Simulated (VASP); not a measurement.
Write the native input for VASP 6.6.1 that does the following.

* Task: single point
* Functional: PBEsol
* Dispersion: D3(BJ)
* Potentials or basis: VASP PAW PBE potentials, release 64 (Zr_sv, H)
* Cutoff: 520 eV
* k mesh: 9 × 9 × 9
* Occupations: fermi-dirac, width 0.15 eV
* Spin: no spin polarisation
* Dipole correction: no
* Further INCAR settings: ALGO = Normal; EDIFF = 1e-07; NBANDS = 16

The structure of ZrH3 lies in POSCAR:

```
ZrH3
1.0
    3.1260380000      0.0000000000      0.0000000000
    0.0000000000      3.1260380000      0.0000000000
    0.0000000000      0.0000000000      3.1260380000
Zr H
1 3
Direct
    0.0000000000      0.0000000000      0.0000000000
    0.0000000000      0.5159946872      0.5000000000
    0.5000000000      0.0000000000      0.5000000000
    0.5000000000      0.5000000000      0.0000000000
```

The input as run:

INCAR

```
PREC = Accurate
ENCUT = 520
EDIFF = 1E-7
ISMEAR = -1
SIGMA = 0.15
LREAL = F
LASPH = T
NELM = 100
ALGO = Normal
ISIF = 2
LWAVE = F
LCHARG = F
GGA = PS
IVDW = 12
NBANDS = 16
```

KPOINTS

```
Automatic mesh
0
Gamma
  9 9 9
```

Potentials or basis: VASP PAW PBE potentials, release 64 (Zr_sv, H).

Launch:

```console
$ cat potpaw_PBE.64/Zr_sv/POTCAR potpaw_PBE.64/H/POTCAR > POTCAR
$ mpirun -np 1 vasp_std > vasp.out
```

Results of the run:

```
Pressure                   : -8.5 GPa
Largest force              : 0.131 eV/Å
Dispersion energy per atom : -0.188 eV
```

Caveat: the PAW data sets were made with another functional, which shifts forces and pressure a little; pairwise dispersion overbinds metals, which lowers pressure and volume.

Wall time 20 s on 1 thread of Intel(R) Xeon(R) Platinum 8488C (Sapphire Rapids) (shared host), peak memory 0.19 GiB.
